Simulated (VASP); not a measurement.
# Cr: single point with r2SCAN

Crystal: Cr.

```
Cr
1.0
     0.00000    1.82889    1.82889
     1.82889    0.00000    1.82889
     1.82889    1.82889    0.00000
Cr
1
Direct
  0.00000 0.00000 0.00000
```

```
Program             : VASP 6.6.1
Task                : single point
Functional          : r2SCAN
Potentials or basis : VASP PAW PBE potentials, release 64 (Cr_pv)
Cutoff              : 520 eV
k mesh              : 16 × 16 × 16
Occupations         : gaussian, width 0.048 eV
Spin                : no spin polarisation
```

The pressure is -11.4 GPa and the band gap on the k mesh is zero (band 6 reaches 12.53 eV, above the bottom of band 7 at 9.45 eV).

Levels at points of the mesh, in eV from the Fermi level:
| k point | band 2 | band 3 | band 4 | band 5 | band 6 | band 7 | band 8 | band 9 | band 10 | band 11 |
| --- | --- | --- | --- | --- | --- | --- | --- | --- | --- | --- |
| (0.00, 0.00, 0.00) | -44.05 | -44.05 | -7.97 | -0.45 | -0.45 | -0.45 | 1.49 | 1.49 | 3.42 | 20.19 |
| (0.50, 0.00, 0.00) | -44.16 | -44.16 | -4.06 | -0.46 | -0.46 | 0.55 | 2.55 | 2.55 | 3.35 | 9.39 |
| (0.50, 0.50, 0.00) | -44.33 | -44.33 | -4.09 | -3.34 | 2.64 | 2.78 | 2.78 | 3.35 | 3.52 | 12.42 |

Wall time 54 s on 1 thread of Intel(R) Xeon(R) Platinum 8488C (Sapphire Rapids) (shared host), peak memory 0.14 GiB.

Caveat: the PAW data sets were made with another functional, which shifts forces and pressure a little; the run has no spin polarisation. Spin polarisation is off, so any magnetic state and its effect on volume and gap are missing.
